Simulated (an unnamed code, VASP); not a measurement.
# Two plane-wave programs on Ge

The input INCAR:

```
SYSTEM = Ge
PREC     = Accurate       ! precision mode
ENCUT    = 600            ! plane-wave cutoff, eV
EDIFF    = 1E-7           ! SCF threshold, eV
ISMEAR   = 0              ! smearing method
SIGMA    = 0.1            ! smearing width, eV
LREAL    = .False.        ! projectors in reciprocal space
LASPH    = .True.         ! aspherical terms in the spheres
NELM     = 60             ! most SCF steps
ALGO     = Normal         ! electronic algorithm
ISIF     = 3              ! what is computed and relaxed
LWAVE    = .False.        ! write WAVECAR
LCHARG   = .False.        ! write CHGCAR
GGA      = PE             ! functional
IBRION   = 2              ! ionic algorithm
NSW      = 90             ! ionic steps
EDIFFG   = -0.04          ! ionic threshold
```

KPOINTS

```
regular mesh
0
Gamma
  4 4 6
  0 0 0
```

The input POSCAR:

```
Ge
1.0
    4.7082642400      0.0000000000      0.0000000000
    0.0000000000      4.7082642400      0.0000000000
    0.0000000000      0.0000000000      3.6349552700
Ge
4
Direct
    0.3384865200      0.0000000000      0.7500000000
    0.6615134800      0.0000000000      0.2500000000
    0.0000000000      0.3384865200      0.0000000000
    0.0000000000      0.6615134800      0.5000000000
```

Input for the unnamed code:

```yaml
crystal:
  lattice:
    - [4.70826424, 0.0, 0.0]
    - [0.0, 4.70826424, 0.0]
    - [0.0, 0.0, 3.63495527]
  atoms:
    - { symbol: Ge, position: [0.33848652, 0.0, 0.75] }
    - { symbol: Ge, position: [0.66151348, 0.0, 0.25] }
    - { symbol: Ge, position: [0.0, 0.33848652, 0.0] }
    - { symbol: Ge, position: [0.0, 0.66151348, 0.5] }
basis:
  ecutwfc: 420
kpoints:
  mp_grid: { grid: [4, 4, 6] }
hamiltonian:
  xc: pbe
scf:
  occupations: { method: gaussian, width: 0.1 }
  lower_state_search: "off"
output:
  forces: true
  stress: true
  eigenvalues: true
relax:
  adjacent_minimum: "off"
  f_tol: 0.04
  max_steps: 70
  cell: { stress_tol: 0.4 }
```

Alike in both runs: task relaxation of cell and atoms; functional PBE; k mesh 4 × 4 × 6; occupations gaussian, width 0.1 eV; no spin polarisation.

|  | VASP | unnamed code |
| --- | --- | --- |
| version | VASP 6.6.1 | unnamed code |
| potentials or method | VASP PAW PBE potentials, release 64 (Ge_d), cutoff 600 eV | scalar-relativistic, plane waves, PAW |
| valence electrons in the cell | 56 | 56 |

The unnamed code gave:

| Quantity | Value |
| --- | --- |
| gap on the k mesh at the Fermi level, each at its own relaxed structure (eV) | none |
| relaxed volume (Å³/atom) | 23.60 |
| relaxed cell length with the largest relative difference (Å) | 3.966 |

What did VASP give for the same quantities?

gap on the k mesh at the Fermi level, each at its own relaxed structure (eV): none; relaxed volume (Å³/atom): 23.62; relaxed cell length with the largest relative difference (Å): 3.957.

A gap of «none» marks a metal or a gap that the smearing closes.

Noted on VASP's run: the volume moved by over 15 %.

Cost of the runs:

|  | unnamed code | VASP |
| --- | --- | --- |
| wall time | 48 s | not given |
| run on | 1 thread | 1 core |
| processor | Arm Neoverse V1 | Intel Xeon 6975P-C (Granite Rapids) |
| launch command | `dft run input.yaml --threads 1 --pin off --max-ram 2560MiB --backend cpu --events-out ev --progress --plain --runs-dir out` | `mpirun -np 1 vasp_std > vasp.out` |

Each run was timed once on a shared host, so it is rough. The unnamed code's time covers its whole relaxation, of 7 steps. The unnamed code was a development build. These times show the scale of the cost.
